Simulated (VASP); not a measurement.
Runs of VASP 6.6.1 on CmAs. The structure is that of space group Fm-3m (No. 225), or close to it. The cells are those of the table. 

```csv
task,cell,cutoff (eV),gap on the mesh (eV),pressure (GPa),moment (μB)
single point,"a = 4.114 Å, angles 60.0°, 2 atoms",520,none,-0.5,6.93
relaxation of shape and atoms at fixed volume,"relaxed from a = 4.118 Å, angles 59.9°, 2 atoms",600,none,-0.4,6.93
single point,"a = 4.119 Å, angles 60.0°, 2 atoms",520,none,(a),6.93
relaxation of shape and atoms at fixed volume,"relaxed from a = 4.119 Å, angles 60.0°, 2 atoms",600,none,-0.7,6.93
```

Alike in all rows: level PBEsol; potentials or basis VASP PAW PBE potentials, release 64 (Cm, As); spin collinear; k mesh 10 × 10 × 10; smearing gaussian 0.05 eV.

Question: Fill in the values left out.

Answer: (a) -0.8.

Caveats: the magnetic or orbital state may not be the lowest; the PAW data sets were made with another functional, which shifts forces and pressure a little; spin-orbit coupling is left out, which moves the levels of the heavy elements.

A k mesh can miss the band edges, and the runs leave out spin-orbit coupling on As, Cm.

A gap of «none» marks levels without a gap at the run's occupations.

Wall time of the runs with 2 atoms in the input: PBEsol cell relaxation (2 runs), 6.3 to 8.9 min each; PBEsol single point (2 runs), 5 to 21 min each. They ran on one MPI rank of various AMD EPYC and Intel Xeon processors. Launch command: `mpirun -np 1 vasp_std > vasp.out`. Each time covers all that its run computed. The hosts were shared, so the times are rough.
